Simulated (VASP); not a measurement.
Input of a VASP 6.6.1 run:

File INCAR:

```
  PREC = Accurate
  ENCUT = 400
  EDIFF = 1E-6
  ISMEAR = 0
  SIGMA = 0.02
  LREAL = F
  LASPH = T
  NELM = 120
  ALGO = Normal
  ISIF = 2
  LWAVE = F
  LCHARG = F
  LDIPOL = T
  IDIPOL = 3
  DIPOL = 0.5 0.5 0.500
  GGA = PE
  IVDW = 12
  NBANDS = 18
  GGA_COMPAT = F
  NELMDL = -8
```

Contents of KPOINTS:

```
Automatic mesh
0
Gamma
  9 9 1
```

POSCAR

```
HfS2
1.0
    3.6910000000      0.0000000000      0.0000000000
   -1.8455000000      3.1964997654      0.0000000000
    0.0000000000      0.0000000000     32.0000000000
Hf S
1 2
Direct
    0.0000000000      0.0000000000      0.5000000000
    0.3333333333      0.6666666667      0.5431250000
    0.6666666667      0.3333333333      0.4568750000
```

Potentials or basis: VASP PAW PBE potentials, release 64 (Hf_pv, S).

Command:

```console
$ cat potpaw_PBE.64/Hf_pv/POTCAR potpaw_PBE.64/S/POTCAR > POTCAR
$ mpirun -np 1 vasp_std > vasp.out
```

**Question.** What does it give for the dispersion energy per atom?

**Answer.** -0.222 eV.

**Question.** Predict the band gap on the k mesh.

**Answer.** 1.60 eV, indirect (least direct gap 2.11 eV).

**Question.** Predict the largest force.

**Answer.** 0.422 eV/Å.

Forces on the atoms (eV/Å):
```
Hf   0.000  0.000  0.000
S    0.000  0.000  0.422
S    0.000  0.000 -0.422
```

Caveat: spin-orbit coupling is left out, which moves the levels of the heavy elements.

The PBE+D3(BJ) single point behind this (3 atoms in its input) needed 1.7 min on one MPI rank of Intel Xeon 6975P-C. The host was shared with other jobs.
